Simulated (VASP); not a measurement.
The system is SiBr.

```
Si Br
1.0
     4.56113    0.00000    0.00000
    -2.28057    3.95006    0.00000
     0.00000    0.00000    5.58118
Si Br
2 2
Direct
  0.33333 0.66667 0.00000
  0.66667 0.33333 0.00000
  0.33333 0.66667 0.50000
  0.66667 0.33333 0.50000
```

The cell was generated, and may not be a known phase.

- Program: VASP 6.6.1
- Task: relaxation of cell and atoms
- Functional: PBE
- Potentials or basis: VASP PAW PBE potentials, release 64 (Si, Br)
- Cutoff: 600 eV
- k mesh: 6 × 6 × 4
- Occupations: gaussian, width 0.1 eV
- Spin: no spin polarisation

At the start: pressure 4.0 GPa; volume 25.14 Å³/atom.

**Question.** Where does the relaxation end?

**Answer.** Over 13 steps the energy falls by 196.8 meV/atom and the volume is 30.53 Å³/atom (+21.5 %); space group P6/mmm (No. 191, to 0.1 Å) before and after.

The path:
```csv
step,energy change (eV),largest force (eV/Å),pressure (GPa),volume (Å³)
1,0.0000,0.0000,4.02,100.55
2,-0.4178,0.0000,0.29,109.68
3,-0.5327,0.0000,-0.40,113.78
4,-0.7315,0.0000,-1.11,121.83
5,-0.3718,0.0000,1.43,137.08
6,-0.7673,0.0000,-0.95,124.41
7,-0.6709,0.0000,0.05,131.82
8,-0.7780,0.0000,-0.82,125.96
9,-0.7782,0.0000,-0.76,126.45
10,-0.7738,0.0000,0.41,123.43
11,-0.7823,0.0000,-0.32,125.20
12,-0.7865,0.0000,-0.14,123.53
13,-0.7873,0.0000,0.02,122.13
```

Final structure:
```
Si Br
1.0
     5.33137    0.00000    0.00000
    -2.66569    4.61710    0.00000
     0.00000    0.00000    4.96155
Si Br
2 2
Direct
  0.33333 0.66667 0.00000
  0.66667 0.33333 0.00000
  0.33333 0.66667 0.50000
  0.66667 0.33333 0.50000
```

Caveat: the volume moved by over 15 % at a fixed basis, so the end points are rough.

Time and hardware: the PBE cell relaxation behind this (4 atoms in its input) took 2.1 min on one MPI rank of Intel Xeon 6975P-C (Granite Rapids). Launch command: `mpirun -np 1 vasp_std > vasp.out`. The host was shared with other jobs.
